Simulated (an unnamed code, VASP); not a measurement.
BAsPbO5: VASP beside the unnamed code

The input POSCAR:

```
BAsPbO5
1.0
    7.2657880117      0.0000000000      0.0000000000
   -3.6328940058      6.2923569966      0.0000000000
    0.0000000000      0.0000000000      7.0124680000
B As Pb O
3 3 3 15
Direct
    0.1055540000      0.0933900000      0.5664040000
    0.9878360000      0.8944460000      0.2330706667
    0.9066100000      0.0121640000      0.8997373333
    0.0017630000      0.4050920000      0.7112100000
    0.4033290000      0.9982370000      0.3778766667
    0.5949080000      0.5966710000      0.0445433333
    0.3960320000      0.9983640000      0.8775600000
    0.6023320000      0.6039680000      0.5442266667
    0.0016360000      0.3976680000      0.2108933333
    0.9935610000      0.0429600000      0.0914950000
    0.9570400000      0.9506010000      0.4248283333
    0.0493990000      0.0064390000      0.7581616667
    0.1566380000      0.5911310000      0.8735980000
    0.4344930000      0.8433620000      0.5402646667
    0.4088690000      0.5655070000      0.2069313333
    0.8176580000      0.6644760000      0.1912850000
    0.3355240000      0.1531820000      0.5246183333
    0.8468180000      0.1823420000      0.8579516667
    0.5392550000      0.3982940000      0.8894840000
    0.6017060000      0.1409610000      0.2228173333
    0.8590390000      0.4607450000      0.5561506667
    0.6821190000      0.8164490000      0.8893300000
    0.1835510000      0.8656700000      0.2226633333
    0.1343300000      0.3178810000      0.5559966667
```

Contents of INCAR.step1:

```
SYSTEM = BAsPbO5
ALGO = Normal
EDIFF = 1E-4
ENCUT = 520
GGA = PE
ISMEAR = -1
LASPH = .TRUE.
LCHARG = .FALSE.
LREAL = Auto
LWAVE = .TRUE.
NBANDS = 96
NELM = 100
PREC = Accurate
SIGMA = 0.02
```

File INCAR.step2:

```
SYSTEM = BAsPbO5
ALGO = Normal
EDIFF = 1E-8
ENCUT = 520
ISIF = 2
ISMEAR = -1
ISTART = 1
LASPH = .TRUE.
LCHARG = .FALSE.
LEFG = .TRUE.
LMIXTAU = .TRUE.
LREAL = Auto
LWAVE = .FALSE.
METAGGA = R2SCAN
NBANDS = 96
NELM = 100
PREC = Accurate
SIGMA = 0.02
```

File KPOINTS:

```
k-points
0
G
  4 4 3
  0 0 0
```

Input for the unnamed code:

```yaml
crystal:
  lattice:
    - [7.2657880117, 0.0, 0.0]
    - [-3.6328940058, 6.2923569966, 0.0]
    - [0.0, 0.0, 7.012468]
  atoms:
    - { symbol: B, position: [0.105554, 0.09339, 0.566404] }
    - { symbol: B, position: [0.987836, 0.894446, 0.2330706667] }
    - { symbol: B, position: [0.90661, 0.012164, 0.8997373333] }
    - { symbol: As, position: [0.001763, 0.405092, 0.71121] }
    - { symbol: As, position: [0.403329, 0.998237, 0.3778766667] }
    - { symbol: As, position: [0.594908, 0.596671, 0.0445433333] }
    - { symbol: Pb, position: [0.396032, 0.998364, 0.87756] }
    - { symbol: Pb, position: [0.602332, 0.603968, 0.5442266667] }
    - { symbol: Pb, position: [0.001636, 0.397668, 0.2108933333] }
    - { symbol: O, position: [0.993561, 0.04296, 0.091495] }
    - { symbol: O, position: [0.95704, 0.950601, 0.4248283333] }
    - { symbol: O, position: [0.049399, 0.006439, 0.7581616667] }
    - { symbol: O, position: [0.156638, 0.591131, 0.873598] }
    - { symbol: O, position: [0.434493, 0.843362, 0.5402646667] }
    - { symbol: O, position: [0.408869, 0.565507, 0.2069313333] }
    - { symbol: O, position: [0.817658, 0.664476, 0.191285] }
    - { symbol: O, position: [0.335524, 0.153182, 0.5246183333] }
    - { symbol: O, position: [0.846818, 0.182342, 0.8579516667] }
    - { symbol: O, position: [0.539255, 0.398294, 0.889484] }
    - { symbol: O, position: [0.601706, 0.140961, 0.2228173333] }
    - { symbol: O, position: [0.859039, 0.460745, 0.5561506667] }
    - { symbol: O, position: [0.682119, 0.816449, 0.88933] }
    - { symbol: O, position: [0.183551, 0.86567, 0.2226633333] }
    - { symbol: O, position: [0.13433, 0.317881, 0.5559966667] }
kpoints:
  mp_grid: { grid: [4, 4, 3] }
scf:
  occupations: { method: fermi_dirac, width: 0.02 }
hamiltonian:
  xc: r2scan
  pseudopotentials: { kind: paw }
output:
  forces: true
  stress: true
  populations: true
  efg:
    quadrupole_moments_barn: { B: 0.04059, As: 0.311, O: -0.02558 }
    contact_densities: true
```

Alike in both runs: task electric field gradients; functional r2SCAN; k mesh 4 × 4 × 3; occupations fermi-dirac, width 0.02 eV; no spin polarisation.

|  | VASP | unnamed code |
| --- | --- | --- |
| version | VASP 6.6.1 | unnamed code |
| potentials or method | VASP PAW PBE potentials, release 64 (B, As, Pb_d, O) | plane-wave PAW, scalar-relativistic |
| plane-wave cutoff (eV) | 520 | 500 |
| valence electrons in the cell | 156 | 186 |

|  | VASP | unnamed code | unnamed code less VASP |
| --- | --- | --- | --- |
| gap on the k mesh at the Fermi level (eV) | 4.05 | 4.06 | +0.011 |
| pressure (GPa) | -5.3 | -6.3 | -0.97 |
| traceless stress, the component that is largest in VASP (GPa) | -0.51 | -0.80 | -0.287 |
| rms of the force components (eV/Å) | 0.281 | 0.378 | +0.0966 |
| size of Vzz on the site where it differs most (V/Å²) | 90.7 | 117.1 | +26.36 |

VASP's potentials were made for PBE, not for r2SCAN. Atom by atom the forces differ by 0.106 eV/Å (rms over components). VASP's potentials hold 156 valence electrons a cell and the unnamed code's 186, so a difference there can come from the potentials and not from the codes.

Spin-orbit coupling is off throughout.

How long it took:

- unnamed code: 162 s of wall time on 1 thread of an Arm Neoverse V1, started by `dft run input.yaml --threads 1 --pin off --max-ram 2560MiB --backend cpu --events-out ev --progress --plain --runs-dir out`.

Each time is that of a single run on a shared host, so it is rough. A time includes anything else that the run computed. The unnamed code was a development build. These times show the scale of the cost.
